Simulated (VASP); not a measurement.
Here is a VASP 6.6.1 calculation.

INCAR

```
  PREC = Accurate
  ENCUT = 520
  EDIFF = 1E-6
  ISMEAR = 0
  SIGMA = 0.02
  LREAL = False
  LASPH = True
  NELM = 80
  ALGO = Normal
  ISIF = 2
  LWAVE = False
  LCHARG = False
  LDIPOL = True
  IDIPOL = 3
  DIPOL = 0.5 0.5 0.500
  GGA = PE
  IVDW = 12
  NBANDS = 28
```

KPOINTS

```
regular mesh
0
Gamma
  6 6 1
```

Contents of POSCAR:

```
PbO
1.0
    4.3330000000      0.0000000000      0.0000000000
    0.0000000000      4.3330000000      0.0000000000
    0.0000000000      0.0000000000     30.7493267952
Pb O
2 2
Direct
    0.5000000000      0.0000000000      0.4593974851
    0.0000000000      0.5000000000      0.5406025149
    0.0000000000      0.0000000000      0.5000000000
    0.5000000000      0.5000000000      0.5000000000
```

Potentials or basis: VASP PAW PBE potentials, release 64 (Pb_d, O).

The run is started by

```console
$ cat potpaw_PBE.64/Pb_d/POTCAR potpaw_PBE.64/O/POTCAR > POTCAR
$ mpirun -np 1 vasp_std > vasp.out
```

Predict the dispersion energy per atom.

-0.128 eV.

Predict the largest force.

1.705 eV/Å.

Forces on the atoms (eV/Å):
```
Pb   0.000  0.000  1.705
Pb   0.000  0.000 -1.705
O    0.000  0.000  0.000
O    0.000  0.000  0.000
```

The PBE+D3(BJ) single point behind this (4 atoms in its input) took 3.3 min on one MPI rank of Intel Xeon Platinum 8559C (Emerald Rapids). The host was shared with other jobs.
